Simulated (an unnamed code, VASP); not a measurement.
NbC2 in VASP and in the unnamed code

```
CELL_PARAMETERS angstrom
3.82731 0.00000 0.00000
-1.91365 3.31455 0.00000
0.00000 0.00000 5.72661
ATOMIC_POSITIONS crystal
Nb 0.33333 0.66667 0.25000
Nb 0.66667 0.33333 0.75000
C 0.33333 0.66667 0.63302
C 0.66667 0.33333 0.13302
C 0.33333 0.66667 0.86698
C 0.66667 0.33333 0.36698
```

Change from the starting cell: species swapped into the MoS2 type (P6_3/mmc, No. 194).

Alike in both runs: functional PBE; k mesh 12 × 12 × 8; occupations gaussian, width 0.1 eV; no spin polarisation.

The unnamed code relaxed the structure, and its values are those at the end. VASP's run is a single point on that final structure, the one shown.

|  | VASP | unnamed code |
| --- | --- | --- |
| version | VASP 6.6.1 | unnamed code |
| potentials or method | VASP PAW PBE potentials, release 64 (Nb_sv, C) | scalar-relativistic, plane waves, PAW |
| plane-wave cutoff (eV) | 520 | 420 |
| valence electrons in the cell | 42 | 42 |

```csv
,VASP,unnamed code,unnamed code less VASP
gap on the k mesh at the Fermi level (eV),none,none,-
pressure (GPa),-0.1,0.0,+0.06
rms of the force components (eV/Å),0.047,0.000,-0.0466
```

A gap of «none» marks a metal or a gap that the smearing closes.

Run times:

- unnamed code: 16 s of wall time on 1 thread of an AMD EPYC 9R45 (Zen 5), started by `dft run input.yaml --threads 1 --pin off --max-ram 2560MiB --backend cpu --events-out ev --progress --plain --runs-dir out`.

Each time is that of a single run on a shared host, so it is rough. The unnamed code's time covers its whole relaxation, of 6 steps. The unnamed code was a development build.
